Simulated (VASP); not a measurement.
# Ag: single point with r2SCAN

Crystal: Ag.

```
Ag
1.0
     0.00000    2.10439    2.10439
     2.10439    0.00000    2.10439
     2.10439    2.10439    0.00000
Ag
1
Cartesian
  0.0000 0.0000 0.0000
```

This cell differs from its parent crystal: strain +0.030 along x and y, +0.030 along z.

* Program: VASP 6.6.1
* Task: single point
* Functional: r2SCAN
* Potentials or basis: VASP PAW PBE potentials, release 64 (Ag)
* Cutoff: 520 eV
* k mesh: 20 × 20 × 20
* Occupations: gaussian, width 0.15 eV
* Spin: no spin polarisation

```
Pressure               : -6.3 GPa
Band gap on the k mesh : zero (an odd number of electrons rules out a gap without spin polarisation)
```

Levels at points of the mesh, in eV from the Fermi level:
| k point | band 2 | band 3 | band 4 | band 5 | band 6 | band 7 | band 8 | band 9 | band 10 | band 11 |
| --- | --- | --- | --- | --- | --- | --- | --- | --- | --- | --- |
| (0.00, 0.00, 0.00) | -4.85 | -4.85 | -4.85 | -3.97 | -3.97 | 16.38 | 19.55 | 19.55 | 19.55 | 24.31 |
| (0.50, 0.00, 0.00) | -4.88 | -4.88 | -3.27 | -3.27 | -0.11 | 3.20 | 15.61 | 17.61 | 17.61 | 22.28 |
| (0.50, 0.50, 0.00) | -6.16 | -3.30 | -3.08 | -3.08 | 1.79 | 6.26 | 10.63 | 10.63 | 16.60 | 16.67 |

It took 2.9 min on 1 thread of Intel(R) Xeon(R) Platinum 8259CL CPU @ 2.50GHz (Skylake/Cascade Lake), with other jobs on the host, peak memory 0.19 GiB.

Caveat: the cell differs from its parent crystal (strain +0.030 along x and y, +0.030 along z); the cell stands under tension; the PAW data sets were made with another functional, which shifts forces and pressure a little.
